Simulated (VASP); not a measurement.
# Ta3Cu (I4/mmm) in VASP: further runs

Ta3Cu is run at these levels: r2SCAN; tasks: single point, relaxation of cell and atoms.

Everything below comes from runs of VASP 6.6.1. Logs are shortened: lines on timing, memory, paths and dates and some standing lists are left out, and cuts for length are marked.

## Step 1: The cell of the first run

Symmetry: I4/mmm, No. 139, tetragonal system. The conventional cell has a = 4.092 Å, b = 4.092 Å, c = 8.581 Å, α = 90.00°, β = 90.00°, γ = 90.00°. Within 3.8 Å of Ta (site symmetry 4/mmm) lie 4 Cu at 2.89 Å and 8 Ta at 2.96 Å. Within 3.8 Å of Ta (site symmetry -4m2) lie 8 Ta at 2.89 to 2.96 Å and 4 Cu at 2.96 Å. Cu (site symmetry 4/mmm) has 12 Ta at 2.89 to 2.96 Å within 3.8 Å.

## Step 2: Single point, r2SCAN

POSCAR

```
Ta3Cu
1.0
   -2.0458602655      2.0458602655      4.2907040909
    2.0458602655     -2.0458602655      4.2907040909
    2.0458602655      2.0458602655     -4.2907040909
Ta Cu
3 1
Direct
    0.5000000000      0.5000000000      0.0000000000
    0.2500000000      0.7500000000      0.5000000000
    0.7500000000      0.2500000000      0.5000000000
    0.0000000000      0.0000000000      0.0000000000
```

INCAR.step1

```
ALGO = Normal
EDIFF = 1E-4
ENCUT = 520
GGA = PE
ISMEAR = -1
LASPH = True
LCHARG = False
LREAL = False
LWAVE = True
NBANDS = 30
NELM = 100
PREC = Accurate
SIGMA = 0.05
```

INCAR.step2

```
ALGO = Normal
EDIFF = 1E-6
ENCUT = 520
ISIF = 2
ISMEAR = -1
ISTART = 1
LASPH = True
LCHARG = True
LELF = True
LMIXTAU = True
LREAL = False
LVHAR = True
LWAVE = False
METAGGA = R2SCAN
NBANDS = 30
NELM = 100
PREC = Accurate
SIGMA = 0.05
```

KPOINTS

```
k-points
0
Gamma
  9 9 9
```

Potentials or basis: VASP PAW PBE potentials, release 64 (Ta_pv, Cu).

Launch:

```
$ cat potpaw_PBE.64/Ta_pv/POTCAR potpaw_PBE.64/Cu/POTCAR > POTCAR
$ cp INCAR.step1 INCAR
$ mpirun -np 1 vasp_std > vasp.out
$ cp INCAR.step2 INCAR
$ mpirun -np 1 vasp_std > vasp.out
```

OUTCAR:

```text
EDIFF = 1E-6
   ENCUT = 520
   ISIF = 2
   ISMEAR = -1
   ISTART = 1
   LASPH = True
   LREAL = False
   METAGGA = R2SCAN
   NELM = 100
   PREC = Accurate

 ion  position               nearest neighbor table
   1  0.500  0.500  0.000-   4 2.89   4 2.89   4 2.89   4 2.89   3 2.96   2 2.96   3 2.96   3 2.96
                             2 2.96   2 2.96   3 2.96   2 2.96
   2  0.250  0.750  0.500-   3 2.89   3 2.89   3 2.89   3 2.89   4 2.96   1 2.96   4 2.96   1 2.96
                             4 2.96   4 2.96   1 2.96   1 2.96
   3  0.750  0.250  0.500-   2 2.89   2 2.89   2 2.89   2 2.89   4 2.96   1 2.96   4 2.96   4 2.96
                             1 2.96   1 2.96   4 2.96   1 2.96
   4  0.000  0.000  0.000-   1 2.89   1 2.89   1 2.89   1 2.89   3 2.96   2 2.96   3 2.96   2 2.96
                             3 2.96   3 2.96   2 2.96   2 2.96

  LATTYP: Found a body centered tetragonal cell.
 ALAT       =     4.0917205310
 C/A-ratio  =     2.0972615595

  Lattice vectors:

 A1 = (  -2.0458602655,   2.0458602655,   4.2907040909)
 A2 = (   2.0458602655,  -2.0458602655,   4.2907040909)
 A3 = (   2.0458602655,   2.0458602655,  -4.2907040909)

Analysis of symmetry for initial positions (statically):
=====================================================================
 Subroutine PRICEL returns:
 Original cell was already a primitive cell.

 Routine SETGRP: Setting up the symmetry group for a
 body centered tetragonal supercell.

 Subroutine GETGRP returns: Found 16 space group operations
 (whereof 16 operations were pure point group operations)
 out of a pool of 16 trial point group operations.

The static configuration has the point symmetry D_4h.

Analysis of symmetry for dynamics (positions and initial velocities):
=====================================================================
 Subroutine PRICEL returns:
 Original cell was already a primitive cell.

 Routine SETGRP: Setting up the symmetry group for a
 body centered tetragonal supercell.

 Subroutine GETGRP returns: Found 16 space group operations
 (whereof 16 operations were pure point group operations)
 out of a pool of 16 trial point group operations.

The dynamic configuration has the point symmetry D_4h.

 Subroutine INISYM returns: Found 16 space group operations
 (whereof 16 operations are pure point group operations),
 and found     1 'primitive' translations

----------------------------------------------------------------------------------------

                                     Primitive cell

  volume of cell :      71.8357

  direct lattice vectors                    reciprocal lattice vectors
    -2.045860265  2.045860265  4.290704091     0.000000000  0.244395968  0.116530991
     2.045860265 -2.045860265  4.290704091     0.244395968  0.000000000  0.116530991
     2.045860265  2.045860265 -4.290704091     0.244395968  0.244395968  0.000000000

  length of vectors
     5.175058458  5.175058458  5.175058458     0.270756091  0.270756091  0.345628093

  position of ions in fractional coordinates (direct lattice)
     0.500000000  0.500000000  0.000000000
     0.250000000  0.750000000  0.500000000
     0.750000000  0.250000000  0.500000000
     0.000000000  0.000000000  0.000000000

  ion indices of the primitive-cell ions
   primitive index   ion index
                 1           1
                 2           2
                 3           3
                 4           4

----------------------------------------------------------------------------------------

 KPOINTS: k-points

Automatic generation of k-mesh.
 Grid dimensions read from file:
 generate k-points for:    9    9    9

 Generating k-lattice:

  Cartesian coordinates                     Fractional coordinates (reciprocal lattice)
     0.000000000  0.027155108  0.012947888     0.111111111  0.000000000  0.000000000
     0.027155108  0.000000000  0.012947888     0.000000000  0.111111111  0.000000000
     0.027155108  0.027155108  0.000000000     0.000000000  0.000000000  0.111111111

  Length of vectors
     0.030084010  0.030084010  0.038403121

  Shift w.r.t. Gamma in fractional coordinates (k-lattice)
     0.000000000  0.000000000  0.000000000

 Subroutine IBZKPT returns following result:
 ===========================================

 Found     75 irreducible k-points:

 Following reciprocal coordinates:
            Coordinates               Weight
  0.000000  0.000000  0.000000      1.000000
  0.111111  0.000000  0.000000      8.000000
  0.222222 -0.000000  0.000000      8.000000
  0.333333  0.000000 -0.000000      8.000000
  0.444444 -0.000000  0.000000      8.000000
  0.111111  0.111111  0.000000      8.000000
[... 16 lines left out ...]
 -0.333333  0.333333  0.000000      4.000000
  0.444444  0.444444  0.000000      8.000000
 [... further k-points ...]
   k-points           NKPTS =     75   k-points in BZ     NKDIM =     75   number of bands    NBANDS=     30
   number of dos      NEDOS =    301   number of ions     NIONS =      4
   total plane-waves  NPLWV =  64000
   dimension x,y,z NGX =    40 NGY =   40 NGZ =   40
   dimension x,y,z NGXF=    80 NGYF=   80 NGZF=   80
   ions per type =               3   1
   NGX,Y,Z   is equivalent  to a cutoff of  12.85, 12.85, 12.85 a.u.
   NGXF,Y,Z  is equivalent  to a cutoff of  25.70, 25.70, 25.70 a.u.
 SYSTEM =  unknown system
   PREC   = accura    normal or accurate (medium, high low for compatibility)
   ISTART =      1    job   : 0-new  1-cont  2-samecut
   ICHARG =      0    charge: 1-file 2-atom 10-const
   ISPIN  =      1    spin polarized calculation?
   LNONCOLLINEAR =      F non collinear calculations
   LSORBIT =      F    spin-orbit coupling
   LASPH  =      T    aspherical Exc in radial PAW
   ENCUT  =  520.0 eV  38.22 Ry    6.18 a.u.   9.62  9.62  9.62*2*pi/ulx,y,z
   NELM   =    100;   NELMIN=  2; NELMDL=  0     # of ELM steps
   EDIFF  = 0.1E-05   stopping-criterion for ELM
   LREAL  =      F    real-space projection
[... 7 lines left out ...]
   TEBEG  =    0.0;   TEEND  =   0.0 temperature during run
   PSTRESS=    0.0 pullay stress
   NELECT =      44.0000    total number of electrons
   NUPDOWN=      -1.0000    fix difference up-down
   EMIN   =  10.00;   EMAX   =-10.00  energy-range for DOS
   EFERMI =   0.00;   METHOD = LEGACY
   ISMEAR =    -1;   SIGMA  =   0.05  broadening in eV -4-tet -1-fermi 0-gaus
   EFERMI_NEDOS =   21; number of points for ismear=-14 and -15
   IALGO  =     38    algorithm
   IMIX   =      4    mixing-type and parameters
     AMIX     =   0.40;   BMIX     =  1.00
     AMIX_MAG =   1.60;   BMIX_MAG =  1.00
  volume/ion in A,a.u.               =      17.96       121.19
  Fermi-wavevector in a.u.,A,eV,Ry     =   1.390312  2.627308 26.299613  1.932967
  Thomas-Fermi vector in A             =   2.514259
   LORBIT       =      0    0 simple, 1 ext, 2 COOP (PROOUT), +10 PAW based schemes
   METAGGA = R2SCAN    functional components
   LHFCALC =     F    Hartree Fock is set to
   AEXX    =    0.0000 exact exchange contribution
   IVDW    =     0    specifies the selected vdW correction
   LEPSILON=     F    determine dielectric tensor
   LRPA    =     F    only Hartree local field effects (RPA)
 non-spin polarized calculation
  energy-cutoff  :      520.00
  volume of cell :       71.84
 maximum number of plane-waves:      1953
   NGX = 19   NGY = 19   NGZ = 19

 number of electron      44.0000003 magnetization

 Free energy of the ion-electron system (eV)
  ---------------------------------------------------
  ext. energy  EPLUGINS =         0.00000000
  ---------------------------------------------------
  free energy    TOTEN  =      -155.71667767 eV

  energy without entropy =     -155.68745306  energy(sigma->0) =     -155.70206537

 E-fermi :   5.3332     XC(G=0): -13.2670

 val. band max:        5.3115310192   @ k =  -0.4444   0.4444   0.2222
 cond. band min:       5.3364848562   @ k =   0.2222   0.1111   0.1111
 fundamental gap:      0.0249538371
 Fermi energy:         5.3331785826

 k-point     1 :       0.0000    0.0000    0.0000
  band No.  band energies     occupation
      1     -30.5583      2.00000
      2     -30.4156      2.00000
      3     -30.4156      2.00000
      4     -30.2713      2.00000
      5     -30.2713      2.00000
      6     -30.1322      2.00000
[... 22 lines left out ...]
     29       9.5572      0.00000
     30      10.7448      0.00000

 k-point     2 :       0.1111    0.0000    0.0000
  band No.  band energies     occupation
      1     -30.5522      2.00000
      2     -30.4066      2.00000
      3     -30.4044      2.00000
      4     -30.2911      2.00000
      5     -30.2629      2.00000
      6     -30.1025      2.00000
[... 22 lines left out ...]
     29       9.8922      0.00000
     30      10.4270      0.00000

 k-point     3 :       0.2222   -0.0000    0.0000
  band No.  band energies     occupation
      1     -30.5262      2.00000
      2     -30.4101      2.00000
      3     -30.3854      2.00000
      4     -30.2822      2.00000
      5     -30.2342      2.00000
      6     -30.0545      2.00000
[... 22 lines left out ...]
     29       9.6520      0.00000
     30      10.1829      0.00000

 k-point     4 :       0.3333    0.0000   -0.0000
  band No.  band energies     occupation
      1     -30.4950      2.00000
      2     -30.4124      2.00000
      3     -30.3657      2.00000
      4     -30.2340      2.00000
      5     -30.1797      2.00000
      6     -30.0223      2.00000
[... 616 lines left out ...]
     29       9.0566      0.00000
     30       9.6096      0.00000

 k-point    23 :      -0.3333    0.3333    0.0000
  band No.  band energies     occupation
      1     -30.6318      2.00000
      2     -30.5025      2.00000
      3     -30.3665      2.00000
      4     -30.2836      2.00000
      5     -30.2191      2.00000
      6     -29.9453      2.00000
[... 22 lines left out ...]
     29       8.8774      0.00000
     30      10.1401      0.00000

 k-point    24 :       0.4444    0.4444    0.0000
  band No.  band energies     occupation
      1     -30.6458      2.00000
      2     -30.5592      2.00000
      3     -30.4967      2.00000
      4     -30.2930      2.00000
      5     -30.1696      2.00000
      6     -29.9168      2.00000
[... 22 lines left out ...]
     29       9.3030      0.00000
     30       9.3303      0.00000

 [... further k-points ...]

------------------------ aborting loop because EDIFF is reached ----------------------------------------

  FORCE on cell =-STRESS in cart. coord.  units (eV):
  Direction    XX          YY          ZZ          XY          YZ          ZX
  --------------------------------------------------------------------------------------
  -------------------------------------------------------------------------------------
  Total       -5.3470670     -5.3470670     -5.0307659      0.0000000     -0.0000000      0.0000000
  in kB     -119.2575037   -119.2575037   -112.2029301      0.0000000     -0.0000000      0.0000000
  external PRESSURE =    -116.9059792 kB  Pullay stress =       0.0000000 kB

 VOLUME and BASIS-vectors are now :
 -----------------------------------------------------------------------------
  energy-cutoff  :      520.00
  volume of cell :       71.84
      direct lattice vectors                 reciprocal lattice vectors
    -2.045860265  2.045860265  4.290704091     0.000000000  0.244395968  0.116530991
     2.045860265 -2.045860265  4.290704091     0.244395968  0.000000000  0.116530991
     2.045860265  2.045860265 -4.290704091     0.244395968  0.244395968  0.000000000

 POSITION                                       TOTAL-FORCE (eV/Angst)
 -----------------------------------------------------------------------------------
      0.00000      0.00000      4.29070        -0.000000     -0.000000      0.000000
      2.04586      0.00000      2.14535         0.000000     -0.000000      0.000000
      0.00000      2.04586      2.14535        -0.000000      0.000000     -0.000000
      0.00000      0.00000      0.00000        -0.000000     -0.000000      0.000000
 -----------------------------------------------------------------------------------
    total drift:                               -0.000000     -0.000000      0.000000

  FREE ENERGIE OF THE ION-ELECTRON SYSTEM (eV)
  ---------------------------------------------------
  free  energy   TOTEN  =      -155.7166776705 eV

  energy  without entropy=     -155.6874530612  energy(sigma->0) =     -155.70206537
```

It took 13 min on 1 thread of Intel Xeon Platinum 8259CL at 2.50GHz (Skylake/Cascade Lake), shared host; peak memory 0.35 GiB.

Results:

```yaml
Free_energy: -155.7167 eV
Pressure: -11.7 GPa
Band_gap_on_the_k_mesh: zero (bands 22 and 23 overlap by 1.27 eV)
```

Caveat: the cell stands under tension; the PAW data sets were made with another functional, which shifts forces and pressure a little; spin-orbit coupling is left out, which moves the levels of the heavy elements.

## Step 3: Relaxation of cell and atoms, r2SCAN, target pressure 5 GPa, at which the enthalpy is minimised

This run uses another cell than the first one, of 16.94 Å³/atom.

POSCAR

```
Ta3Cu
1.0
   -2.0065070000      2.0065070000      4.2081700000
    2.0065070000     -2.0065070000      4.2081700000
    2.0065070000      2.0065070000     -4.2081700000
Ta Cu
3 1
Direct
    0.5000000000      0.5000000000      0.0000000000
    0.2500000000      0.7500000000      0.5000000000
    0.7500000000      0.2500000000      0.5000000000
    0.0000000000      0.0000000000      0.0000000000
```

INCAR.step1

```
SYSTEM = Ta3Cu
PREC = Accurate
ENCUT = 660
ISMEAR = -1
SIGMA = 0.05
LREAL = .FALSE.
LASPH = .TRUE.
NELM = 120
GGA = PE
ALGO = Normal
EDIFF = 1E-5
LWAVE = .TRUE.
LCHARG = .FALSE.
GGA_COMPAT = .FALSE.
IBRION = 2
ISIF = 3
EDIFFG = -0.005
NELMIN = 4
NSW = 100
```

INCAR.step2

```
SYSTEM = Ta3Cu
PREC = Accurate
ENCUT = 660
EDIFF = 1E-7
ISMEAR = -1
SIGMA = 0.05
LREAL = .FALSE.
LASPH = .TRUE.
NELM = 120
ALGO = Normal
ISIF = 3
LWAVE = .FALSE.
LCHARG = .FALSE.
METAGGA = R2SCAN
LMIXTAU = .TRUE.
IBRION = 2
NSW = 60
EDIFFG = -0.01
PSTRESS = 50.0
ISTART = 1
GGA_COMPAT = .FALSE.
NELMIN = 4
```

KPOINTS

```
Automatic mesh
0
G
  9 9 9
  0 0 0
```

Potentials or basis: VASP PAW PBE potentials, release 64 (Ta_pv, Cu).

Launch:

```
$ cat potpaw_PBE.64/Ta_pv/POTCAR potpaw_PBE.64/Cu/POTCAR > POTCAR
$ cp INCAR.step1 INCAR
$ mpirun -np 1 vasp_std > vasp.out
$ cp INCAR.step2 INCAR
$ mpirun -np 1 vasp_std > vasp.out
```

It took 2 h on 1 thread of Intel Xeon Platinum 8488C (Sapphire Rapids), shared host; peak memory 0.55 GiB.

The run converged. Its results:

* Free energy: -155.8796 eV
* Relaxed volume: 16.34 Å³/atom
* Relaxed cell: a = 5.018 Å, b = 5.018 Å, c = 5.018 Å, α = 133.50°, β = 133.50°, γ = 67.87°
* Space group after relaxing (to 0.1 Å): I4/mmm (No. 139)
* Energy change on relaxing (the run minimises the enthalpy): +4.9 meV/atom
* Ionic steps: 8
* Pressure after relaxing: 5.0 GPa
* Band gap on the k mesh: zero (bands 22 and 23 overlap by 1.46 eV)

The path:
```tsv
step	energy change (eV)	largest force (eV/Å)	pressure (GPa)	volume (Å³)
1	0.0000	0.0000	-2.17	67.77
2	0.4244	0.0000	23.36	60.60
3	0.0178	0.0000	4.80	65.41
4	0.0196	0.0000	4.98	65.35
5	0.0211	0.0000	5.14	65.30
6	0.0176	0.0000	4.79	65.42
7	0.0192	0.0000	4.95	65.36
8	0.0194	0.0000	4.98	65.35
```

Final structure:
```
Ta Cu
1.0
    -1.98099    1.98099    4.16339
     1.98099   -1.98099    4.16339
     1.98099    1.98099   -4.16339
Ta Cu
3 1
Direct
  0.50000 0.50000 0.00000
  0.25000 0.75000 0.50000
  0.75000 0.25000 0.50000
  0.00000 0.00000 0.00000
```

Levels at points of the mesh, in eV from the Fermi level:
```csv
k point,band 20,band 21,band 22,band 23,band 24,band 25
"(0.00, 0.00, 0.00)",-1.82,-0.22,-0.22,0.13,2.06,2.61
```

Caveat: the cell is relaxed towards a set pressure, so the run minimises the enthalpy, not the energy; the PAW data sets were made with another functional, which shifts forces and pressure a little; spin-orbit coupling is left out, which moves the levels of the heavy elements.

## Step 4: Relaxation of cell and atoms, r2SCAN, target pressure 20 GPa, at which the enthalpy is minimised

This run uses another cell than the first one, of 16.94 Å³/atom.

POSCAR is that of step 3.

INCAR.step1

```
PREC = Accurate ; ENCUT = 660
ISMEAR = -1 ; SIGMA = 0.05
LREAL = F ; LASPH = T
NELM = 120 ; GGA = PE
ALGO = Normal ; EDIFF = 1E-5
LWAVE = T ; LCHARG = F
GGA_COMPAT = F ; IBRION = 2
ISIF = 3 ; EDIFFG = -0.005
NELMIN = 4 ; NSW = 100
```

INCAR.step2

```
PREC = Accurate ; ENCUT = 660
EDIFF = 1E-7 ; ISMEAR = -1
SIGMA = 0.05 ; LREAL = F
LASPH = T ; NELM = 120
ALGO = Normal ; ISIF = 3
LWAVE = F ; LCHARG = F
METAGGA = R2SCAN ; LMIXTAU = T
IBRION = 2 ; NSW = 60
EDIFFG = -0.01 ; PSTRESS = 200.0
ISTART = 1 ; GGA_COMPAT = F
NELMIN = 4
```

KPOINTS

```
Automatic mesh
0
Gamma
  9 9 9
```

Launch:

```
$ cat potpaw_PBE.64/Ta_pv/POTCAR potpaw_PBE.64/Cu/POTCAR > POTCAR
$ cp INCAR.step1 INCAR
$ mpirun -np 1 vasp_std > vasp.out
$ cp INCAR.step2 INCAR
$ mpirun -np 1 vasp_std > vasp.out
```

Run time: 1.8 h. Hardware: 1 thread of Intel Xeon 6975P-C (Granite Rapids), shared host; peak memory 0.57 GiB.

It converged, with:

```
Free energy                                                : -155.5755 eV
Relaxed volume                                             : 15.34 Å³/atom
Relaxed cell                                               : a = 4.905 Å, b = 4.905 Å, c = 4.905 Å, α = 133.34°, β = 133.34°, γ = 68.12°
Space group after relaxing (to 0.1 Å)                      : I4/mmm (No. 139)
Energy change on relaxing (the run minimises the enthalpy) : +80.9 meV/atom
Ionic steps                                                : 10
Pressure after relaxing                                    : 20.0 GPa
Band gap on the k mesh                                     : zero (bands 22 and 23 overlap by 1.67 eV)
```

Step by step:
```csv
step,energy change (eV),largest force (eV/Å),pressure (GPa),volume (Å³)
1,0.0000,0.0000,-2.17,67.77
2,6.0496,0.0000,130.92,47.27
3,0.2531,0.0000,17.48,61.94
4,0.3062,0.0000,19.43,61.48
5,0.3225,0.0000,19.99,61.35
6,0.3382,0.0000,20.53,61.23
7,0.2904,0.0000,18.84,61.61
8,0.3210,0.0000,19.94,61.36
9,0.3221,0.0000,19.96,61.35
10,0.3235,0.0000,20.00,61.34
```

Final structure:
```xyz
4
Lattice="-1.9426 1.9426 4.0637 1.9426 -1.9426 4.0637 1.9426 1.9426 -4.0637" Properties=species:S:1:pos:R:3 pbc="T T T"
Ta    1.9426    1.9426    0.0000
Ta    1.9426    0.0000    2.0319
Ta    0.0000    1.9426    2.0319
Cu    0.0000    3.8852    0.0000
```

Levels at points of the mesh, in eV from the Fermi level:
| k point | band 20 | band 21 | band 22 | band 23 | band 24 | band 25 |
| --- | --- | --- | --- | --- | --- | --- |
| (0.00, 0.00, 0.00) | -1.99 | -0.26 | -0.26 | 0.12 | 2.41 | 2.78 |

Caveat: the cell is relaxed towards a set pressure, so the run minimises the enthalpy, not the energy; the PAW data sets were made with another functional, which shifts forces and pressure a little; spin-orbit coupling is left out, which moves the levels of the heavy elements.

## Step 5: Overview

| task | cell | cutoff (eV) | gap on the mesh (eV) | pressure (GPa) |
| --- | --- | --- | --- | --- |
| single point | a = 5.175 Å, angles 133.4, 133.4, 68.0°, 4 atoms | 520 | none | -11.7 |
| relaxation of cell and atoms | relaxed to 5 GPa from a = 5.076 Å, angles 133.4, 133.4, 68.0°, 4 atoms | 660 | none | 5.0 |
| relaxation of cell and atoms | relaxed to 20 GPa from a = 5.076 Å, angles 133.4, 133.4, 68.0°, 4 atoms | 660 | none | 20.0 |

Alike in all rows: level r2SCAN; potentials or basis VASP PAW PBE potentials, release 64 (Ta_pv, Cu); no spin polarisation; k mesh 9 × 9 × 9; smearing fermi-dirac 0.05 eV.

Caveats: the PAW data sets were made with another functional, which shifts forces and pressure a little; spin-orbit coupling is left out, which moves the levels of the heavy elements; the cell is relaxed towards a set pressure, so the run minimises the enthalpy, not the energy (at least some runs); the cell stands under tension (at least some runs).

Absolute energies hang on the potentials; compare differences alone.

The gap in the log of VASP goes by the Fermi energy; the results here count the filled bands.